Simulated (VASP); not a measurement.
# MgS (Fm-3m) in VASP: a series of runs

The runs below take MgS through single point, with r2SCAN.

Program: VASP 6.6.1. These are calculated values, not measurements. Logs are shortened: lines on timing, memory, paths and dates and some standing lists are left out, and cuts for length are marked.

## 1. The cell of the first run

Symmetry: Fm-3m, No. 225, cubic system. Conventional cell: a = 5.150 Å, b = 5.150 Å, c = 5.150 Å, α = 90.00°, β = 90.00°, γ = 90.00°. Mg (site symmetry m-3m) has 6 S at 2.58 Å within 3.4 Å. S (site symmetry m-3m) has 6 Mg at 2.58 Å within 3.4 Å.

## 2. Single point, r2SCAN (17.08 Å³/atom)

The input, POSCAR:

```
MgS
1.0
    0.0000000000      2.5752379862      2.5752379862
    2.5752379862      0.0000000000      2.5752379862
    2.5752379862      2.5752379862      0.0000000000
Mg S
1 1
Direct
    0.0000000000      0.0000000000      0.0000000000
    0.5000000000      0.5000000000      0.5000000000
```

The input, INCAR.step1:

```
SYSTEM = MgS
ALGO = Normal
EDIFF = 1E-5
ENCUT = 660
GGA = PE
GGA_COMPAT = .False.
ISMEAR = 0
LASPH = .True.
LCHARG = .False.
LREAL = .False.
LWAVE = .True.
NBANDS = 11
NELM = 120
PREC = Accurate
SIGMA = 0.01
```

The input, INCAR.step2:

```
SYSTEM = MgS
ALGO = Normal
EDIFF = 1E-6
ENCUT = 660
GGA_COMPAT = .False.
ISIF = 2
ISMEAR = 0
ISTART = 1
LASPH = .True.
LCHARG = .True.
LELF = .True.
LMIXTAU = .True.
LREAL = .False.
LVHAR = .True.
LWAVE = .False.
METAGGA = R2SCAN
NBANDS = 11
NELM = 120
PREC = Accurate
SIGMA = 0.01
```

The input, KPOINTS:

```
k-points
0
Gamma
  8 8 8
  0 0 0
```

Potentials or basis: VASP PAW PBE potentials, release 64 (Mg, S).

On the command line:

```console
cat potpaw_PBE.64/Mg/POTCAR potpaw_PBE.64/S/POTCAR > POTCAR
cp INCAR.step1 INCAR
mpirun -np 1 vasp_std > vasp.out
cp INCAR.step2 INCAR
mpirun -np 1 vasp_std > vasp.out
```

OUTCAR:

```text
SYSTEM = MgS
   EDIFF = 1E-6
   ENCUT = 660
   ISIF = 2
   ISMEAR = 0
   ISTART = 1
   LASPH = .True.
   LREAL = .False.
   METAGGA = R2SCAN
   NELM = 120
   PREC = Accurate

 ion  position               nearest neighbor table
   1  0.000  0.000  0.000-   2 2.58   2 2.58   2 2.58   2 2.58   2 2.58   2 2.58
   2  0.500  0.500  0.500-   1 2.58   1 2.58   1 2.58   1 2.58   1 2.58   1 2.58

  LATTYP: Found a face centered cubic cell.
 ALAT       =     5.1504759724

  Lattice vectors:

 A1 = (   0.0000000000,   2.5752379862,   2.5752379862)
 A2 = (   2.5752379862,   0.0000000000,   2.5752379862)
 A3 = (   2.5752379862,   2.5752379862,   0.0000000000)

Analysis of symmetry for initial positions (statically):
=====================================================================
 Subroutine PRICEL returns:
 Original cell was already a primitive cell.

 Routine SETGRP: Setting up the symmetry group for a
 face centered cubic supercell.

 Subroutine GETGRP returns: Found 48 space group operations
 (whereof 48 operations were pure point group operations)
 out of a pool of 48 trial point group operations.

The static configuration has the point symmetry O_h .

Analysis of symmetry for dynamics (positions and initial velocities):
=====================================================================
 Subroutine PRICEL returns:
 Original cell was already a primitive cell.

 Routine SETGRP: Setting up the symmetry group for a
 face centered cubic supercell.

 Subroutine GETGRP returns: Found 48 space group operations
 (whereof 48 operations were pure point group operations)
 out of a pool of 48 trial point group operations.

The dynamic configuration has the point symmetry O_h .

 Subroutine INISYM returns: Found 48 space group operations
 (whereof 48 operations are pure point group operations),
 and found     1 'primitive' translations

----------------------------------------------------------------------------------------

                                     Primitive cell

  volume of cell :      34.1572

  direct lattice vectors                    reciprocal lattice vectors
     0.000000000  2.575237986  2.575237986    -0.194156813  0.194156813  0.194156813
     2.575237986  0.000000000  2.575237986     0.194156813 -0.194156813  0.194156813
     2.575237986  2.575237986  0.000000000     0.194156813  0.194156813 -0.194156813

  length of vectors
     3.641936486  3.641936486  3.641936486     0.336289465  0.336289465  0.336289465

  position of ions in fractional coordinates (direct lattice)
     0.000000000  0.000000000  0.000000000
     0.500000000  0.500000000  0.500000000

  ion indices of the primitive-cell ions
   primitive index   ion index
                 1           1
                 2           2

----------------------------------------------------------------------------------------

 KPOINTS: k-points

Automatic generation of k-mesh.
 Grid dimensions read from file:
 generate k-points for:    8    8    8

 Generating k-lattice:

  Cartesian coordinates                     Fractional coordinates (reciprocal lattice)
    -0.024269602  0.024269602  0.024269602     0.125000000  0.000000000  0.000000000
     0.024269602 -0.024269602  0.024269602     0.000000000  0.125000000  0.000000000
     0.024269602  0.024269602 -0.024269602     0.000000000  0.000000000  0.125000000

  Length of vectors
     0.042036183  0.042036183  0.042036183

  Shift w.r.t. Gamma in fractional coordinates (k-lattice)
     0.000000000  0.000000000  0.000000000

 Subroutine IBZKPT returns following result:
 ===========================================

 Found     29 irreducible k-points:

 Following reciprocal coordinates:
            Coordinates               Weight
  0.000000  0.000000  0.000000      1.000000
  0.125000  0.000000  0.000000      8.000000
  0.250000  0.000000  0.000000      8.000000
  0.375000  0.000000  0.000000      8.000000
  0.500000  0.000000  0.000000      4.000000
  0.125000  0.125000  0.000000      6.000000
[... 16 lines left out ...]
  0.500000  0.250000  0.125000     48.000000
 -0.375000  0.250000  0.125000     24.000000
 [... further k-points ...]
   k-points           NKPTS =     29   k-points in BZ     NKDIM =     29   number of bands    NBANDS=     11
   number of dos      NEDOS =    301   number of ions     NIONS =      2
   total plane-waves  NPLWV =  32768
   dimension x,y,z NGX =    32 NGY =   32 NGZ =   32
   dimension x,y,z NGXF=    64 NGYF=   64 NGZF=   64
   ions per type =               1   1
   NGX,Y,Z   is equivalent  to a cutoff of  14.61, 14.61, 14.61 a.u.
   NGXF,Y,Z  is equivalent  to a cutoff of  29.21, 29.21, 29.21 a.u.
 SYSTEM =  MgS
   PREC   = accura    normal or accurate (medium, high low for compatibility)
   ISTART =      1    job   : 0-new  1-cont  2-samecut
   ICHARG =      0    charge: 1-file 2-atom 10-const
   ISPIN  =      1    spin polarized calculation?
   LNONCOLLINEAR =      F non collinear calculations
   LSORBIT =      F    spin-orbit coupling
   LASPH  =      T    aspherical Exc in radial PAW
   ENCUT  =  660.0 eV  48.51 Ry    6.96 a.u.   7.63  7.63  7.63*2*pi/ulx,y,z
   NELM   =    120;   NELMIN=  2; NELMDL=  0     # of ELM steps
   EDIFF  = 0.1E-05   stopping-criterion for ELM
   LREAL  =      F    real-space projection
[... 7 lines left out ...]
   TEBEG  =    0.0;   TEEND  =   0.0 temperature during run
   PSTRESS=    0.0 pullay stress
   NELECT =       8.0000    total number of electrons
   NUPDOWN=      -1.0000    fix difference up-down
   EMIN   =  10.00;   EMAX   =-10.00  energy-range for DOS
   EFERMI =   0.00;   METHOD = LEGACY
   ISMEAR =     0;   SIGMA  =   0.01  broadening in eV -4-tet -1-fermi 0-gaus
   EFERMI_NEDOS =   21; number of points for ismear=-14 and -15
   IALGO  =     38    algorithm
   IMIX   =      4    mixing-type and parameters
     AMIX     =   0.40;   BMIX     =  1.00
     AMIX_MAG =   1.60;   BMIX_MAG =  1.00
  volume/ion in A,a.u.               =      17.08       115.25
  Fermi-wavevector in a.u.,A,eV,Ry     =   1.009123  1.906966 13.855212  1.018329
  Thomas-Fermi vector in A             =   2.142032
   LORBIT       =      0    0 simple, 1 ext, 2 COOP (PROOUT), +10 PAW based schemes
   METAGGA = R2SCAN    functional components
   LHFCALC =     F    Hartree Fock is set to
   AEXX    =    0.0000 exact exchange contribution
   IVDW    =     0    specifies the selected vdW correction
   LEPSILON=     F    determine dielectric tensor
   LRPA    =     F    only Hartree local field effects (RPA)
 non-spin polarized calculation
 Gauss-broadening in eV      SIGMA  =   0.01
  energy-cutoff  :      660.00
  volume of cell :       34.16
 maximum number of plane-waves:      1363
 NGX is ok and might be reduce to    32

 number of electron       8.0000000 magnetization

 Free energy of the ion-electron system (eV)
  ---------------------------------------------------
  ext. energy  EPLUGINS =         0.00000000
  ---------------------------------------------------
  free energy    TOTEN  =       -15.50601335 eV

  energy without entropy =      -15.50601335  energy(sigma->0) =      -15.50601335

 E-fermi :   3.8585     XC(G=0): -10.2264

 val. band max:        3.7699000543   @ k =   0.0000   0.0000   0.0000
 cond. band min:       7.2691797618   @ k =   0.5000   0.5000   0.0000
 fundamental gap:      3.4992797075
 Fermi energy:         3.8585104028

 k-point     1 :       0.0000    0.0000    0.0000
  band No.  band energies     occupation
      1      -9.5962      2.00000
      2       3.7699      2.00000
      3       3.7699      2.00000
      4       3.7699      2.00000
      5       8.6473      0.00000
      6      12.2771      0.00000
      7      12.2771      0.00000
      8      12.2771      0.00000
      9      14.7451      0.00000
     10      14.7451      0.00000
     11      17.3986      0.00000

 k-point     2 :       0.1250    0.0000    0.0000
  band No.  band energies     occupation
      1      -9.4333      2.00000
      2       2.7336      2.00000
      3       3.6574      2.00000
      4       3.6574      2.00000
      5       9.3862      0.00000
      6      12.0405      0.00000
      7      12.5543      0.00000
      8      12.5543      0.00000
      9      14.1781      0.00000
     10      14.1781      0.00000
     11      17.7935      0.00000

 k-point     3 :       0.2500    0.0000    0.0000
  band No.  band energies     occupation
      1      -8.9922      2.00000
      2       0.8908      2.00000
      3       3.4119      2.00000
      4       3.4119      2.00000
      5       9.5877      0.00000
      6      12.2284      0.00000
      7      12.2284      0.00000
      8      13.0930      0.00000
      9      14.7957      0.00000
     10      14.7958      0.00000
     11      16.9623      0.00000

 k-point     4 :       0.3750    0.0000    0.0000
  band No.  band energies     occupation
      1      -8.4521      2.00000
      2      -0.6533      2.00000
      3       3.1954      2.00000
      4       3.1954      2.00000
      5       9.1963      0.00000
      6      11.5591      0.00000
      7      11.5591      0.00000
      8      14.9306      0.00000
      9      16.5549      0.00000
     10      16.8691      0.00000
     11      16.8691      0.00000
[... 239 lines left out ...]
 k-point    22 :       0.3750    0.2500    0.1250
  band No.  band energies     occupation
      1      -8.6456      2.00000
      2       0.6106      2.00000
      3       2.2234      2.00000
      4       3.0378      2.00000
      5      10.4211      0.00000
      6      10.8339      0.00000
      7      11.7074      0.00000
      8      13.8650      0.00000
      9      14.6767      0.00000
     10      17.7073      0.00000
     11      20.0682      0.00000

 k-point    23 :       0.5000    0.2500    0.1250
  band No.  band energies     occupation
      1      -8.1878      2.00000
      2      -0.3028      2.00000
      3       1.6594      2.00000
      4       2.7067      2.00000
      5      10.1299      0.00000
      6      10.8900      0.00000
      7      12.3388      0.00000
      8      13.6814      0.00000
      9      16.4320      0.00000
     10      19.2699      0.00000
     11      20.0190      0.00000

 k-point    24 :      -0.3750    0.2500    0.1250
  band No.  band energies     occupation
      1      -7.9680      2.00000
      2      -0.7320      2.00000
      3       1.5104      2.00000
      4       2.5380      2.00000
      5      10.0613      0.00000
      6      10.6093      0.00000
      7      12.9679      0.00000
      8      14.1463      0.00000
      9      17.0297      0.00000
     10      18.4474      0.00000
     11      20.4259      0.00000

 [... further k-points ...]

------------------------ aborting loop because EDIFF is reached ----------------------------------------

  FORCE on cell =-STRESS in cart. coord.  units (eV):
  Direction    XX          YY          ZZ          XY          YZ          ZX
  --------------------------------------------------------------------------------------
  -------------------------------------------------------------------------------------
  Total        0.4514552      0.4514552      0.4514552     -0.0000000     -0.0000000      0.0000000
  in kB       21.1759622     21.1759622     21.1759622     -0.0000000     -0.0000000      0.0000000
  external PRESSURE =      21.1759622 kB  Pullay stress =       0.0000000 kB

 VOLUME and BASIS-vectors are now :
 -----------------------------------------------------------------------------
  energy-cutoff  :      660.00
  volume of cell :       34.16
      direct lattice vectors                 reciprocal lattice vectors
     0.000000000  2.575237986  2.575237986    -0.194156813  0.194156813  0.194156813
     2.575237986  0.000000000  2.575237986     0.194156813 -0.194156813  0.194156813
     2.575237986  2.575237986  0.000000000     0.194156813  0.194156813 -0.194156813

 POSITION                                       TOTAL-FORCE (eV/Angst)
 -----------------------------------------------------------------------------------
      0.00000      0.00000      0.00000        -0.000000      0.000000     -0.000000
      2.57524      2.57524      2.57524         0.000000     -0.000000      0.000000
 -----------------------------------------------------------------------------------
    total drift:                               -0.000000     -0.000000      0.000000

  FREE ENERGIE OF THE ION-ELECTRON SYSTEM (eV)
  ---------------------------------------------------
  free  energy   TOTEN  =       -15.5060133472 eV

  energy  without entropy=      -15.5060133472  energy(sigma->0) =      -15.50601335
```

Wall time 55 s (1 thread of Intel Xeon 8481C, shared host); peak memory 0.19 GiB.

What came out:

```
Free energy            : -15.5060 eV
Pressure               : 2.1 GPa
Band gap on the k mesh : 3.50 eV (least direct gap 4.88 eV)
```

Caveat: the PAW data sets were made with another functional, which shifts forces and pressure a little. r2SCAN opens gaps a little over a GGA but as a rule still falls short of measured ones.

(Continued in part 2 of 2.)
